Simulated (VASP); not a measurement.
Wanted: the native input for a VASP 6.6.1 run.

| Property | Result |
| --- | --- |
| Task | single point |
| Functional | PBEsol |
| Dispersion | D4 |
| Potentials or basis | VASP PAW PBE potentials, release 64 (S, Hf_pv) |
| Cutoff | 400 eV |
| k mesh | 6 × 6 × 1 |
| Occupations | gaussian, width 0.04 eV |
| Spin | no spin polarisation |
| Dipole correction | yes |
| Further INCAR settings | ALGO = Normal; EDIFF = 1e-06; NBANDS = 43; NELMDL = -8 |

The structure of HfS2 (r_r1.a) lies in POSCAR:

```
HfS2
1.0
    0.0000000000      6.3539955582      0.0000000000
   -5.5027215965     -3.1769977791      0.0000000000
    0.0000000000      0.0000000000     21.0800000000
S Hf
6 3
Direct
    0.6666670000      0.6666670000      0.3545269454
    0.3332598135      1.0001081945      0.3545474927
    0.9999973336      0.3332659061      0.3545451495
    0.3334150015      0.3333836561      0.4884950515
    1.0000255727      0.6666962967      0.4884796767
    0.6664936437      0.9999572783      0.4884716322
    0.3333305569      0.6666586205      0.4212229273
   -0.0000190910      0.0000154405      0.4213127872
    0.6666179296      0.3333638108      0.4212973372
```

One way to write it, as run:

INCAR

```
SYSTEM = HfS2
PREC = Accurate
ENCUT = 400
EDIFF = 1E-6
ISMEAR = 0
SIGMA = 0.04
LREAL = .FALSE.
LASPH = .TRUE.
NELM = 120
ALGO = Normal
ISIF = 2
LWAVE = .FALSE.
LCHARG = .FALSE.
LDIPOL = .TRUE.
IDIPOL = 3
DIPOL = 0.5 0.5 0.421
GGA = PS
IVDW = 13
NBANDS = 43
GGA_COMPAT = .FALSE.
NELMDL = -8
```

KPOINTS

```
Automatic mesh
0
G
  6 6 1
  0 0 0
```

Potentials or basis: VASP PAW PBE potentials, release 64 (S, Hf_pv).

Launch:

```bash
$ cat potpaw_PBE.64/S/POTCAR potpaw_PBE.64/Hf_pv/POTCAR > POTCAR
$ mpirun -np 1 vasp_std > vasp.out
```

Results of the run:

- Largest force: 0.111 eV/Å
- Band gap on the k mesh: 1.36 eV
- Dispersion energy per atom: -0.096 eV

Caveat: the PAW data sets were made with another functional, which shifts forces and pressure a little; spin-orbit coupling is left out, which moves the levels of the heavy elements.

It took 28 min on 1 thread of AMD EPYC 7R43 64-Core Processor (Zen 3) (shared host), peak memory 0.65 GiB.
